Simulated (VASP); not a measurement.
The system is CsI.

```xyz
4
Lattice="5.3636 0.0000 0.0000 -2.6818 4.6450 0.0000 0.0000 0.0000 9.4548" Properties=species:S:1:pos:R:3 pbc="T T T"
Cs    0.0000    0.0000    0.0000
Cs    0.0000    0.0000    4.7274
I     0.0000    3.0967    2.3637
I     2.6818    1.5483    7.0911
```

Program: VASP 6.6.1. Alike in all runs: task single point; no spin polarisation; cell as given; smearing gaussian 0.01 eV.

Q: Order these runs on this cell by their band gap on the k mesh, lowest first.
A. level r2SCAN; potentials or basis VASP PAW PBE potentials, release 64 (Cs_sv, I); k mesh 6 × 6 × 4; cutoff (eV) 550
B. level LDA; potentials or basis VASP PAW LDA potentials, release 64 (Cs_sv, I); k mesh 6 × 6 × 4; cutoff (eV) 500
C. level PBE; potentials or basis VASP PAW PBE potentials, release 64 (Cs_sv, I); k mesh 6 × 6 × 2; cutoff (eV) 500

A: B (3.52 eV), C (3.87 eV), A (4.42 eV).

Caveats: spin-orbit coupling is left out, which moves the levels of the heavy elements.

A k mesh can miss the band edges.

Wall time of the runs with 4 atoms in the input: PBE single point, 58 s; LDA single point, 59 s; r2SCAN single point, 4.9 min. They ran on one MPI rank of AMD EPYC 9R45 (Zen 5). The times give a sense of scale, and aren't a controlled comparison. The hosts were shared, so the times are rough.
